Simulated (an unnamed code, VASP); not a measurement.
**Ag: VASP beside the unnamed code**

INCAR

```
  PREC = Accurate
  ENCUT = 520
  EDIFF = 1E-6
  ISMEAR = -1
  SIGMA = 0.1
  LREAL = F
  LASPH = T
  NELM = 80
  ALGO = Normal
  ISIF = 2
  LWAVE = F
  LCHARG = T
  GGA = CA
  LELF = T
  LVHAR = T
  NBANDS = 12
```

The input KPOINTS:

```
regular mesh
0
Gamma
  8 8 8
```

Contents of POSCAR:

```
Ag
1.0
    0.0000000000      1.9996579419      1.9996579419
    1.9996579419      0.0000000000      1.9996579419
    1.9996579419      1.9996579419      0.0000000000
Ag
1
Direct
    0.0000000000      0.0000000000      0.0000000000
```

Input for the unnamed code:

```yaml
crystal:
  lattice:
    - [0.0, 1.9996579419, 1.9996579419]
    - [1.9996579419, 0.0, 1.9996579419]
    - [1.9996579419, 1.9996579419, 0.0]
  atoms:
    - { symbol: Ag, position: [0.0, 0.0, 0.0] }
hamiltonian:
  xc: lda
  pseudopotentials:
    kind: paw
    paw:
      Ag: "pseudopotentials/Ag.paw"
basis:
  ecutwfc: 420
  fft_grid_basis: typed
kpoints:
  mp_grid: { grid: [8, 8, 8], shift: [0, 0, 0] }
magnetization:
  spin_polarized: false
scf:
  occupations: { method: fermi_dirac, width: 0.1 }
  lower_state_search: "off"
output:
  stress: true
```

Alike in both runs: task single point; functional LDA; k mesh 8 × 8 × 8; occupations fermi-dirac, width 0.1 eV; no spin polarisation.

|  | VASP | unnamed code |
| --- | --- | --- |
| version | VASP 6.6.1 | unnamed code |
| potentials or method | VASP PAW LDA potentials, release 64 (Ag), cutoff 520 eV | plane waves (420 eV) with PAW, scalar-relativistic |
| valence electrons in the cell | 11 | 19 |

The unnamed code gave:

- pressure (GPa): 0.9

What did VASP give for the same quantities?

Pressure (GPa): 1.1.

LDA's correlation is that of Perdew and Zunger in VASP and of Perdew and Wang (1992) in the unnamed code. VASP's potentials hold 11 valence electrons a cell and the unnamed code's 19, so a difference there can come from the potentials and not from the codes.

How long it took:

- unnamed code: 0.39 s of wall time on 2 threads of an Intel Xeon 6975P-C (Granite Rapids), started by `dft run input.yaml --threads 2 --pin off --max-ram 5120MiB --backend cpu --events-out ev --progress --plain --runs-dir out`.

Each time is that of a single run on a shared host, so it is rough. A time includes anything else that the run computed. The unnamed code was a development build.
